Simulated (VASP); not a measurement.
# Bi (Pm-3m) in VASP: single point with PBE

Aim: the single point of Bi with PBE.

Program: VASP 6.6.1. These are calculated values, not measurements. Logs are shortened: lines on timing, memory, paths and dates and some standing lists are left out, and cuts for length are marked.

## (1) The cell of the first run

The structure is cubic, space group Pm-3m (No. 221). Conventional cell: a = 3.274 Å, b = 3.274 Å, c = 3.274 Å, α = 90.00°, β = 90.00°, γ = 90.00°. Within 4.3 Å of Bi (site symmetry m-3m) lie 6 Bi at 3.27 Å.

This isn't the form of Bi at room conditions, which is rhombohedral.

## (2) Single point, PBE

File INCAR:

```
SYSTEM = Bi
PREC = Accurate
ENCUT = 500
EDIFF = 1E-6
ISMEAR = 0
SIGMA = 0.2
LREAL = .False.
LASPH = .True.
NELM = 300
ALGO = All
ISIF = 2
LWAVE = .False.
LCHARG = .False.
GGA = PE
NBANDS = 70
GGA_COMPAT = .False.
ISEARCH = 1
KPAR = 4
```

File KPOINTS:

```
regular mesh
0
Gamma
  4 4 4
  0 0 0
```

File POSCAR:

```
Bi
1.0
    6.5486262071      0.0000000000      0.0000000000
    0.0000000000      6.5486262071      0.0000000000
    0.0000000000      0.0000000000      6.5486262071
Bi
8
Direct
    0.2500000000      0.2500000000      0.2500000000
    0.2500000000      0.2500000000      0.7500000000
    0.2500000000      0.7500000000      0.2500000000
    0.2500000000      0.7500000000      0.7500000000
    0.7500000000      0.2500000000      0.2500000000
    0.7500000000      0.2500000000      0.7500000000
    0.7500000000      0.7500000000      0.2500000000
    0.7500000000      0.7500000000      0.7500000000
```

Potentials or basis: VASP PAW PBE potentials, release 64 (Bi_d).

On the command line:

```console
$ cat potpaw_PBE.64/Bi_d/POTCAR > POTCAR
$ mpirun -np 4 vasp_std > vasp.out
```

OUTCAR:

```text
SYSTEM = Bi
   PREC = Accurate
   ENCUT = 500
   EDIFF = 1E-6
   ISMEAR = 0
   LREAL = .False.
   LASPH = .True.
   NELM = 300
   ISIF = 2
   GGA = PE

 ion  position               nearest neighbor table
   1  0.250  0.250  0.250-   2 3.27   3 3.27   5 3.27   2 3.27   3 3.27   5 3.27
   2  0.250  0.250  0.750-   1 3.27   4 3.27   6 3.27   1 3.27   4 3.27   6 3.27
   3  0.250  0.750  0.250-   1 3.27   4 3.27   7 3.27   4 3.27   1 3.27   7 3.27
   4  0.250  0.750  0.750-   2 3.27   3 3.27   8 3.27   3 3.27   2 3.27   8 3.27
   5  0.750  0.250  0.250-   1 3.27   6 3.27   7 3.27   6 3.27   7 3.27   1 3.27
   6  0.750  0.250  0.750-   2 3.27   5 3.27   8 3.27   5 3.27   8 3.27   2 3.27
   7  0.750  0.750  0.250-   3 3.27   5 3.27   8 3.27   8 3.27   5 3.27   3 3.27
   8  0.750  0.750  0.750-   4 3.27   6 3.27   7 3.27   7 3.27   6 3.27   4 3.27

  LATTYP: Found a simple cubic cell.
 ALAT       =     6.5486262071

  Lattice vectors:

 A1 = (   6.5486262071,   0.0000000000,   0.0000000000)
 A2 = (   0.0000000000,   6.5486262071,   0.0000000000)
 A3 = (   0.0000000000,   0.0000000000,   6.5486262071)

Analysis of symmetry for initial positions (statically):
=====================================================================
 Subroutine PRICEL returns following result:

  LATTYP: Found a simple cubic cell.
 ALAT       =     3.2743131035

  Lattice vectors:

 A1 = (   3.2743131035,   0.0000000000,   0.0000000000)
 A2 = (   0.0000000000,   3.2743131035,   0.0000000000)
 A3 = (   0.0000000000,   0.0000000000,   3.2743131035)

   8 primitive cells build up your supercell.

 Routine SETGRP: Setting up the symmetry group for a
 simple cubic supercell.

 Subroutine GETGRP returns: Found 48 space group operations
 (whereof 48 operations were pure point group operations)
 out of a pool of 48 trial point group operations.

The static configuration has the point symmetry O_h .

Analysis of symmetry for dynamics (positions and initial velocities):
=====================================================================
 Subroutine PRICEL returns following result:

  LATTYP: Found a simple cubic cell.
 ALAT       =     3.2743131035

  Lattice vectors:

 A1 = (   3.2743131035,   0.0000000000,   0.0000000000)
 A2 = (   0.0000000000,   3.2743131035,   0.0000000000)
 A3 = (   0.0000000000,   0.0000000000,   3.2743131035)

   8 primitive cells build up your supercell.

 Routine SETGRP: Setting up the symmetry group for a
 simple cubic supercell.

 Subroutine GETGRP returns: Found 48 space group operations
 (whereof 48 operations were pure point group operations)
 out of a pool of 48 trial point group operations.

The dynamic configuration has the point symmetry O_h .

 Subroutine INISYM returns: Found 48 space group operations
 (whereof 48 operations are pure point group operations),
 and found     8 'primitive' translations

----------------------------------------------------------------------------------------

                                     Primitive cell

  volume of cell :      35.1043

  direct lattice vectors                    reciprocal lattice vectors
     3.274313104  0.000000000  0.000000000     0.305407567  0.000000000  0.000000000
     0.000000000  3.274313104  0.000000000     0.000000000  0.305407567  0.000000000
     0.000000000  0.000000000  3.274313104     0.000000000  0.000000000  0.305407567

  length of vectors
     3.274313104  3.274313104  3.274313104     0.305407567  0.305407567  0.305407567

  position of ions in fractional coordinates (direct lattice)
     0.500000000  0.500000000  0.500000000

  ion indices of the primitive-cell ions
   primitive index   ion index
                 1           1

----------------------------------------------------------------------------------------

 KPOINTS: regular mesh

Automatic generation of k-mesh.
 Grid dimensions read from file:
 generate k-points for:    4    4    4

 Generating k-lattice:

  Cartesian coordinates                     Fractional coordinates (reciprocal lattice)
     0.038175946  0.000000000  0.000000000     0.250000000  0.000000000  0.000000000
     0.000000000  0.038175946  0.000000000     0.000000000  0.250000000  0.000000000
     0.000000000  0.000000000  0.038175946     0.000000000  0.000000000  0.250000000

  Length of vectors
     0.038175946  0.038175946  0.038175946

  Shift w.r.t. Gamma in fractional coordinates (k-lattice)
     0.000000000  0.000000000  0.000000000

 Subroutine IBZKPT returns following result:
 ===========================================

 Found     10 irreducible k-points:

 Following reciprocal coordinates:
            Coordinates               Weight
  0.000000  0.000000  0.000000      1.000000
  0.250000  0.000000  0.000000      6.000000
  0.500000  0.000000  0.000000      3.000000
  0.250000  0.250000  0.000000     12.000000
  0.500000  0.250000  0.000000     12.000000
  0.500000  0.500000  0.000000      3.000000
  0.250000  0.250000  0.250000      8.000000
  0.500000  0.250000  0.250000     12.000000
  0.500000  0.500000  0.250000      6.000000
  0.500000  0.500000  0.500000      1.000000
   k-points           NKPTS =     10   k-points in BZ     NKDIM =     10   number of bands    NBANDS=     70
   number of dos      NEDOS =    301   number of ions     NIONS =      8
   total plane-waves  NPLWV = 110592
   dimension x,y,z NGX =    48 NGY =   48 NGZ =   48
   dimension x,y,z NGXF=    96 NGYF=   96 NGZF=   96
   ions per type =               8
   NGX,Y,Z   is equivalent  to a cutoff of  12.19, 12.19, 12.19 a.u.
   NGXF,Y,Z  is equivalent  to a cutoff of  24.37, 24.37, 24.37 a.u.
 SYSTEM =  Bi
   PREC   = accura    normal or accurate (medium, high low for compatibility)
   ISTART =      0    job   : 0-new  1-cont  2-samecut
   ICHARG =      2    charge: 1-file 2-atom 10-const
   ISPIN  =      1    spin polarized calculation?
   LNONCOLLINEAR =      F non collinear calculations
   LSORBIT =      F    spin-orbit coupling
   LASPH  =      T    aspherical Exc in radial PAW
   ENCUT  =  500.0 eV  36.75 Ry    6.06 a.u.  11.94 11.94 11.94*2*pi/ulx,y,z
   NELM   =    300;   NELMIN=  2; NELMDL= -5     # of ELM steps
   EDIFF  = 0.1E-05   stopping-criterion for ELM
   LREAL  =      F    real-space projection
   EDIFFG = 0.1E-04   stopping-criterion for IOM
   NSW    =      0    number of steps for IOM
   IBRION =     -1    ionic relax: 0-MD 1-quasi-New 2-CG
   NFREE  =      0    steps in history (QN), initial steepest desc. (CG)
   ISIF   =      2    stress and relaxation
   ISYM   =      2    0-nonsym 1-usesym 2-fastsym
   POTIM  = 0.5000    time-step for ionic-motion
   TEBEG  =    0.0;   TEEND  =   0.0 temperature during run
   PSTRESS=    0.0 pullay stress
   NELECT =     120.0000    total number of electrons
   NUPDOWN=      -1.0000    fix difference up-down
   EMIN   =  10.00;   EMAX   =-10.00  energy-range for DOS
   EFERMI =   0.00;   METHOD = LEGACY
   ISMEAR =     0;   SIGMA  =   0.20  broadening in eV -4-tet -1-fermi 0-gaus
   EFERMI_NEDOS =   21; number of points for ismear=-14 and -15
   IALGO  =     58    algorithm
   IMIX   =      4    mixing-type and parameters
     AMIX     =   0.40;   BMIX     =  1.00
     AMIX_MAG =   1.60;   BMIX_MAG =  1.00
  volume/ion in A,a.u.               =      35.10       236.90
  Fermi-wavevector in a.u.,A,eV,Ry     =   1.233062  2.330150 20.686880  1.520443
  Thomas-Fermi vector in A             =   2.367808
   LORBIT       =      0    0 simple, 1 ext, 2 COOP (PROOUT), +10 PAW based schemes
   GGA     = PE    functional components
   LHFCALC =     F    Hartree Fock is set to
   AEXX    =    0.0000 exact exchange contribution
   IVDW    =     0    specifies the selected vdW correction
   LEPSILON=     F    determine dielectric tensor
   LRPA    =     F    only Hartree local field effects (RPA)
 non-spin polarized calculation
 Gauss-broadening in eV      SIGMA  =   0.20
  energy-cutoff  :      500.00
  volume of cell :      280.83
 maximum number of plane-waves:      7184
 NGX is ok and might be reduce to    48

 number of electron     119.9999931 magnetization

 Free energy of the ion-electron system (eV)
  ---------------------------------------------------
  ext. energy  EPLUGINS =         0.00000000
  ---------------------------------------------------
  free energy    TOTEN  =       -30.71438613 eV

  energy without entropy =      -30.58511606  energy(sigma->0) =      -30.64975110

 E-fermi :   6.2813     XC(G=0):  -9.5874

 val. band max:        6.2806133172   @ k =   0.5000   0.2500   0.2500
 cond. band min:       6.4814585510   @ k =   0.5000   0.0000   0.0000
 fundamental gap:      0.2008452337
 Fermi energy:         6.2813124333

 k-point     1 :       0.0000    0.0000    0.0000
  band No.  band energies     occupation
      1     -16.5950      2.00000
      2     -16.5950      2.00000
      3     -16.5825      2.00000
      4     -16.5825      2.00000
      5     -16.5825      2.00000
      6     -16.4706      2.00000
[... 62 lines left out ...]
     69      11.2391      0.00000
     70      11.2394      0.00000

 k-point     2 :       0.2500    0.0000    0.0000
  band No.  band energies     occupation
      1     -16.5932      2.00000
      2     -16.5843      2.00000
      3     -16.5581      2.00000
      4     -16.5560      2.00000
      5     -16.5560      2.00000
      6     -16.4708      2.00000
[... 62 lines left out ...]
     69      11.1476      0.00000
     70      11.0360      0.00000

 k-point     3 :       0.5000    0.0000    0.0000
  band No.  band energies     occupation
      1     -16.5888      2.00000
      2     -16.5888      2.00000
      3     -16.5046      2.00000
      4     -16.5046      2.00000
      5     -16.5046      2.00000
      6     -16.5046      2.00000
[... 62 lines left out ...]
     69      11.3521      0.00000
     70      11.5329      0.00000

 k-point     4 :       0.2500    0.2500    0.0000
  band No.  band energies     occupation
      1     -16.5740      2.00000
      2     -16.5580      2.00000
      3     -16.5580      2.00000
      4     -16.5381      2.00000
      5     -16.5264      2.00000
      6     -16.4793      2.00000
[... 62 lines left out ...]
     69      10.9806      0.00000
     70      10.5656      0.00000

 k-point     5 :       0.5000    0.2500    0.0000
  band No.  band energies     occupation
      1     -16.5633      2.00000
      2     -16.5633      2.00000
      3     -16.5089      2.00000
      4     -16.5089      2.00000
      5     -16.4678      2.00000
      6     -16.4678      2.00000
[... 62 lines left out ...]
     69      11.2435      0.00000
     70      11.9045      0.00000

 k-point     6 :       0.5000    0.5000    0.0000
  band No.  band energies     occupation
      1     -16.5254      2.00000
      2     -16.5254      2.00000
      3     -16.5254      2.00000
      4     -16.5254      2.00000
      5     -16.4178      2.00000
      6     -16.4178      2.00000
[... 62 lines left out ...]
     69      10.9876      0.00000
     70      10.9876      0.00000

 k-point     7 :       0.2500    0.2500    0.2500
  band No.  band energies     occupation
      1     -16.5364      2.00000
      2     -16.5364      2.00000
      3     -16.5281      2.00000
      4     -16.5281      2.00000
      5     -16.5281      2.00000
      6     -16.4416      2.00000
[... 62 lines left out ...]
     69       9.7827      0.00000
     70      10.8200      0.00000

 k-point     8 :       0.5000    0.2500    0.2500
  band No.  band energies     occupation
      1     -16.5323      2.00000
      2     -16.5323      2.00000
      3     -16.4714      2.00000
      4     -16.4714      2.00000
      5     -16.4714      2.00000
      6     -16.4714      2.00000
[... 62 lines left out ...]
     69       9.7017      0.00000
     70      10.1949      0.00000

 k-point     9 :       0.5000    0.5000    0.2500
  band No.  band energies     occupation
      1     -16.4863      2.00000
      2     -16.4863      2.00000
      3     -16.4863      2.00000
      4     -16.4863      2.00000
      5     -16.4052      2.00000
      6     -16.4052      2.00000
[... 62 lines left out ...]
     69       8.9431      0.00000
     70       8.9431      0.00000

 k-point    10 :       0.5000    0.5000    0.5000
  band No.  band energies     occupation
      1     -16.3922      2.00000
      2     -16.3922      2.00000
      3     -16.3922      2.00000
      4     -16.3922      2.00000
      5     -16.3922      2.00000
      6     -16.3922      2.00000
[... 62 lines left out ...]
     69       6.1694      1.57144
     70       6.1694      1.57144

------------------------ aborting loop because EDIFF is reached ----------------------------------------

  FORCE on cell =-STRESS in cart. coord.  units (eV):
  Direction    XX          YY          ZZ          XY          YZ          ZX
  --------------------------------------------------------------------------------------
  -------------------------------------------------------------------------------------
  Total       -0.0166518     -0.0166518     -0.0166518     -0.0000000     -0.0000000      0.0000000
  in kB       -0.0949995     -0.0949995     -0.0949995     -0.0000000     -0.0000000      0.0000000
  external PRESSURE =      -0.0949995 kB  Pullay stress =       0.0000000 kB

 VOLUME and BASIS-vectors are now :
 -----------------------------------------------------------------------------
  energy-cutoff  :      500.00
  volume of cell :      280.83
      direct lattice vectors                 reciprocal lattice vectors
     6.548626207  0.000000000  0.000000000     0.152703784  0.000000000  0.000000000
     0.000000000  6.548626207  0.000000000     0.000000000  0.152703784  0.000000000
     0.000000000  0.000000000  6.548626207     0.000000000  0.000000000  0.152703784

 POSITION                                       TOTAL-FORCE (eV/Angst)
 -----------------------------------------------------------------------------------
      1.63716      1.63716      1.63716         0.000000     -0.000000      0.000000
      1.63716      1.63716      4.91147        -0.000000     -0.000000      0.000000
      1.63716      4.91147      1.63716        -0.000000      0.000000     -0.000000
      1.63716      4.91147      4.91147         0.000000      0.000000     -0.000000
      4.91147      1.63716      1.63716         0.000000     -0.000000     -0.000000
      4.91147      1.63716      4.91147        -0.000000     -0.000000     -0.000000
      4.91147      4.91147      1.63716        -0.000000      0.000000      0.000000
      4.91147      4.91147      4.91147         0.000000     -0.000000     -0.000000
 -----------------------------------------------------------------------------------
    total drift:                                0.000000     -0.000000     -0.000000

  FREE ENERGIE OF THE ION-ELECTRON SYSTEM (eV)
  ---------------------------------------------------
  free  energy   TOTEN  =       -30.7143861325 eV

  energy  without entropy=      -30.5851165897  energy(sigma->0) =      -30.64975136
```

Run time: 74 s. Hardware: 4 MPI ranks of Intel Xeon 6975P-C (Granite Rapids), shared host; peak memory 0.52 GiB.

Results:

```yaml
Free_energy: -30.7144 eV
Pressure: 0.0 GPa
```

Caveat: the highest band is partly filled, so the run has too few bands; spin-orbit coupling is left out, which moves the levels of the heavy elements.
